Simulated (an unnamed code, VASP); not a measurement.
Two plane-wave programs on MgSe

```xyz
2
Lattice="0.0000 2.9735 3.0033 2.9735 0.0000 3.0033 2.9735 2.9735 0.0000" Properties=species:S:1:pos:R:3 pbc="T T T"
Mg    0.0000    0.0000    0.0000
Se    1.4868    1.4868    1.5016
```

Change from the starting cell: uniaxial_z strain +1.0%.

Alike in both runs: task single point; functional r2SCAN; k mesh 8 × 8 × 8; no spin polarisation.

|  | VASP | unnamed code |
| --- | --- | --- |
| version | VASP 6.6.1 | unnamed code |
| potentials or method | VASP PAW PBE potentials, release 64 (Mg, Se) | plane waves, PAW |
| plane-wave cutoff (eV) | 660 | 500 |
| occupations | gaussian, width 0.01 eV | fixed |
| valence electrons in the cell | 8 | 26 |

|  | VASP | unnamed code | unnamed code less VASP |
| --- | --- | --- | --- |
| gap on the k mesh at the Fermi level (eV) | 3.26 | 3.28 | +0.016 |
| pressure (GPa) | -0.7 | -0.5 | +0.21 |
| traceless stress, the component that is largest in VASP (GPa) | -0.14 | -0.14 | +0.002 |

VASP's potentials were made for PBE, not for r2SCAN. VASP's potentials hold 8 valence electrons a cell and the unnamed code's 26, so a difference there can come from the potentials and not from the codes.

Time and hardware:

- unnamed code: 4.8 s of wall time on 2 threads of an AMD EPYC 7R13 (Zen 3), started by `dft run input.yaml --threads 2 --pin off --max-ram 29491MiB --backend cpu --events-out ev --progress --plain --runs-dir out`.

Each run was timed once on a host shared with other jobs, which can slow it. A run may also have computed things that aren't shown. The unnamed code was a development build.
